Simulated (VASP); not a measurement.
GaOs, 4 atoms in the cell. The typed cell holds 4 atoms: a = 7.245 Å, b = 3.541 Å, c = 3.639 Å, α = 58.52°, β = 60.35°, γ = 60.62°. 

```yaml
Program: VASP 6.6.1
Task: single point
Functional: PBE
Potentials_or_basis: VASP PAW PBE potentials, release 64 (Os, Ga_d)
Cutoff: 600 eV
k_mesh: 1 × 3 × 3
Occupations: fermi-dirac, width 0.15 eV
Spin: no spin polarisation
Dipole_correction: no
Further_INCAR_settings: ALGO = Normal; EDIFF = 1e-06; NBANDS = 29
```

Potentials or basis: VASP PAW PBE potentials, release 64 (Os, Ga_d).

The run is started by

```console
$ cat potpaw_PBE.64/Os/POTCAR potpaw_PBE.64/Ga_d/POTCAR > POTCAR
$ mpirun -np 1 vasp_std > vasp.out
```

Hardware: 1 thread of Intel Xeon 8481C, on a shared host.

Problem. Estimate the wall time of this run.

Solution. It took 26 s on 1 thread of Intel Xeon 8481C (shared host), peak memory 0.21 GiB. Counts: scf iterations 14, k points 5.
